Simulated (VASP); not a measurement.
Here is a VASP 6.6.1 calculation.

The input INCAR:

```
SYSTEM = InP
PREC = Accurate ; ENCUT = 400
EDIFF = 1E-6 ; ISMEAR = 0
SIGMA = 0.02 ; LREAL = .False.
LASPH = .True. ; NELM = 120
ALGO = Normal ; ISIF = 2
LWAVE = .False. ; LCHARG = .False.
LDIPOL = .True. ; IDIPOL = 3
DIPOL = 0.5 0.5 0.500 ; GGA = CA
NBANDS = 16 ; GGA_COMPAT = .False.
NELMDL = -8
```

File KPOINTS:

```
Automatic mesh
0
Gamma
  9 9 1
  0 0 0
```

POSCAR

```
InP
1.0
    4.2120000000      0.0000000000      0.0000000000
   -2.1060000000      3.6476990007      0.0000000000
    0.0000000000      0.0000000000     28.0000000000
In P
1 1
Direct
    0.3333333333      0.6666666667      0.5025535714
    0.6666666667      0.3333333333      0.4974464286
```

Potentials or basis: VASP PAW LDA potentials, release 64 (In_d, P).

Command:

```console
$ cat potpaw_LDA.64/In_d/POTCAR potpaw_LDA.64/P/POTCAR > POTCAR
$ mpirun -np 1 vasp_std > vasp.out
```

Question: What does it give for the band gap on the k mesh?

Answer: 0.45 eV (least direct gap 1.02 eV).

Question: Predict the largest force.

Answer: 0.072 eV/Å.

Forces on the atoms (eV/Å):
```
In   0.000  0.000  0.072
P    0.000  0.000 -0.072
```

Caveat: semilocal functionals underestimate gaps, and a narrow one can read as zero; spin-orbit coupling is left out, which moves the levels of the heavy elements.

Timing: the LDA single point behind this (2 atoms in its input) took 72 s of wall time on one MPI rank of Intel Xeon 8481C. The host was shared with other jobs.
